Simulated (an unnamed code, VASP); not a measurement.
# Ca3ZrN3: VASP beside the unnamed code

INCAR

```
PREC     = Accurate       # precision mode
ENCUT    = 520            # plane-wave cutoff, eV
EDIFF    = 1E-7           # SCF threshold, eV
ISMEAR   = 0              # smearing method
SIGMA    = 0.2            # smearing width, eV
LREAL    = F              # projectors in reciprocal space
LASPH    = T              # aspherical terms in the spheres
NELM     = 60             # most SCF steps
ALGO     = Normal         # electronic algorithm
ISIF     = 2              # what is computed and relaxed
LWAVE    = F              # write WAVECAR
LCHARG   = F              # write CHGCAR
GGA      = PE             # functional
NBANDS   = 38             # bands
```

The input KPOINTS:

```
Automatic mesh
0
Gamma
  4 4 4
```

The input POSCAR:

```
Ca3ZrN3
1.0
    4.7948337426      0.0000000000      0.0000000000
    0.0000000000      4.7948337426      0.0000000000
    0.0000000000      0.0000000000      4.7948337426
Ca Zr N
3 1 3
Direct
    0.0000000000      0.5000000000      0.5000000000
    0.5000000000      0.0000000000      0.5000000000
    0.5000000000      0.5000000000      0.0000000000
    0.0000000000      0.0000000000      0.0000000000
    0.5000000000      0.0000000000      0.0000000000
    0.0000000000      0.5000000000      0.0000000000
    0.0000000000      0.0000000000      0.5000000000
```

Input for the unnamed code:

```yaml
crystal:
  lattice:
    - [4.7948337426, 0.0, 0.0]
    - [0.0, 4.7948337426, 0.0]
    - [0.0, 0.0, 4.7948337426]
  atoms:
    - { symbol: Ca, position: [0.0, 0.5, 0.5] }
    - { symbol: Ca, position: [0.5, 0.0, 0.5] }
    - { symbol: Ca, position: [0.5, 0.5, 0.0] }
    - { symbol: Zr, position: [0.0, 0.0, 0.0] }
    - { symbol: "N", position: [0.5, 0.0, 0.0] }
    - { symbol: "N", position: [0.0, 0.5, 0.0] }
    - { symbol: "N", position: [0.0, 0.0, 0.5] }
basis:
  ecutwfc: 420
kpoints:
  mp_grid: { grid: [4, 4, 4] }
hamiltonian:
  xc: pbe
scf:
  occupations: { method: gaussian, width: 0.2 }
  lower_state_search: "off"
output:
  forces: true
  stress: true
  eigenvalues: true
```

Alike in both runs: task single point; functional PBE; k mesh 4 × 4 × 4; occupations gaussian, width 0.2 eV; no spin polarisation.

```csv
,VASP,unnamed code
version,VASP 6.6.1,unnamed code
potentials or method,"VASP PAW PBE potentials, release 64 (Ca_sv, Zr_sv, N)","scalar-relativistic, plane waves, PAW"
plane-wave cutoff (eV),520,420
valence electrons in the cell,57,57
```

```tsv
	VASP	unnamed code	unnamed code less VASP
gap on the k mesh at the Fermi level (eV)	none	none	-
pressure (GPa)	0.5	0.1	-0.39
```

A gap of «none» marks a metal or a gap that the smearing closes. The functional is the same, so the differences come from potentials, cutoffs and numerics.

Cost of the runs:

- unnamed code: 2.5 s of wall time on 1 thread of an AMD EPYC 7R43 (Zen 3), started by `dft run input.yaml --threads 1 --pin off --max-ram 2560MiB --backend cpu --events-out ev --progress --plain --runs-dir out`.

Each run was timed once on a shared host, so it is rough. A time includes anything else that the run computed. The unnamed code was a development build.
